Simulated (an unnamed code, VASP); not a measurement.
**ZnF2: VASP beside the unnamed code**

```
Zn F
1.0
     4.79561    0.00000    0.00000
     0.00000    4.79561    0.00000
     0.00000    0.00000    3.18811
Zn F
2 4
Direct
  0.00000 0.00000 0.00000
  0.50000 0.50000 0.50000
  0.30319 0.30319 0.00000
  0.19681 0.80319 0.50000
  0.80319 0.19681 0.50000
  0.69681 0.69681 0.00000
```

Alike in both runs: task single point; functional r2SCAN; k mesh 4 × 4 × 6; no spin polarisation.

|  | VASP | unnamed code |
| --- | --- | --- |
| version | VASP 6.6.1 | unnamed code |
| potentials or method | VASP PAW PBE potentials, release 64 (Zn, F) | plane waves, PAW |
| plane-wave cutoff (eV) | 660 | 500 |
| occupations | gaussian, width 0.01 eV | fixed |
| valence electrons in the cell | 52 | 52 |

|  | VASP | unnamed code | unnamed code less VASP |
| --- | --- | --- | --- |
| gap on the k mesh at the Fermi level (eV) | 4.12 | 4.17 | +0.054 |
| pressure (GPa) | -6.0 | -6.2 | -0.22 |
| traceless stress, the component that is largest in VASP (GPa) | -0.72 | -0.82 | -0.094 |
| rms of the force components (eV/Å) | 0.035 | 0.041 | +0.0062 |

VASP's potentials were made for PBE, not for r2SCAN. Atom by atom the forces differ by 0.006 eV/Å (rms over components).

How long it took:

|  | VASP | unnamed code |
| --- | --- | --- |
| wall time | not given | 3.9 s |
| run on | 1 core | 2 threads |
| processor | Intel Xeon Platinum 8488C (Sapphire Rapids) | Arm Neoverse V2 |
| launch command | `mpirun -np 1 vasp_std > vasp.out` | `dft run input.yaml --threads 2 --pin off --max-ram 3686MiB --backend cpu --events-out ev --progress --plain --runs-dir out` |

Each time is that of a single run on a host shared with other jobs, which can slow it. A run may also have computed things that aren't shown. The unnamed code was a development build.
